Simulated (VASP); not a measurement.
A run of VASP 6.6.1 is set up as follows.

File INCAR:

```
SYSTEM = Si12N16O
PREC = Accurate ; ENCUT = 520
EDIFF = 1E-6 ; ISMEAR = -1
SIGMA = 0.01 ; LREAL = Auto
LASPH = .TRUE. ; NELM = 120
ALGO = Normal ; ISIF = 2
LWAVE = .FALSE. ; LCHARG = .TRUE.
GGA = PE ; LELF = .TRUE.
LVHAR = .TRUE. ; NBANDS = 87
GGA_COMPAT = .FALSE. ; ISYM = -1
```

Contents of KPOINTS:

```
explicit points
1
Reciprocal
  0.25000000   0.25000000   0.25000000 1
```

The input POSCAR:

```
Si12N16O
1.0
    7.6633883341      0.0000000029      0.0000000000
   -3.8316941696      6.6366889750      0.0000000000
    0.0000000000      0.0000000000      5.8522780000
Si N O
12 16 1
Direct
    0.2362628405      0.8277782551      0.3798581716
    0.4069091921      0.2314213899      0.1310557895
    0.8283916160      0.5926958152      0.1325663340
    0.1805088189      0.4103258897      0.3791825526
    0.5928564064      0.7615790667      0.3794538493
    0.7775979893      0.1832780723      0.1406091273
    0.2373870893      0.8243553410      0.8798204857
    0.4068796678      0.2315038950      0.6312214990
    0.8282776567      0.5928460522      0.6292811061
    0.1829029030      0.4123102921      0.8792250374
    0.6126707059      0.7645540079      0.8794804258
    0.7772810933      0.1832911726      0.6202377174
    0.3363481993      0.6694563077      0.3768188846
    0.6682056989      0.3313962044      0.1345062846
    0.9734828386      0.6725464343      0.3810684172
    0.3065723893      0.9706900310      0.1291959954
    0.6547121928      0.6760646012      0.1370831041
    0.3257076767      0.2934409407      0.3810120231
    0.0367663017      0.3414250648      0.1298394891
    0.7104509118      0.0280178023      0.3802096013
    0.3466585860      0.6723377637      0.8769026126
    0.6681721600      0.3316353121      0.6305235208
    0.9722188676      0.6686382504      0.8810065581
    0.3069286822      0.9708343315      0.6312886690
    0.6550916852      0.6766136825      0.6223281424
    0.3324309942      0.2995388076      0.8810258024
    0.0365658102      0.3410654693      0.6284714119
    0.7155543860      0.0420939419      0.8802765680
   -0.1284330723     -0.0237955944     -0.1196680700
```

Potentials or basis: VASP PAW PBE potentials, release 64 (Si, N, O).

The run is started by

```sh
$ cat potpaw_PBE.64/Si/POTCAR potpaw_PBE.64/N/POTCAR potpaw_PBE.64/O/POTCAR > POTCAR
$ mpirun -np 1 vasp_std > vasp.out
```

Task: Predict the largest force.

Result: 0.206 eV/Å.

Task: What does it give for the pressure?

Result: 1.9 GPa.

Stress tensor (GPa, compression positive):
```
 0.18 -1.37 -0.50
-1.37  3.75 -0.38
-0.50 -0.38  1.88
```

Run time: the PBE single point behind this (29 atoms in its input) took 3.1 min of wall time on one MPI rank of AMD EPYC 7571. The host was shared with other jobs.
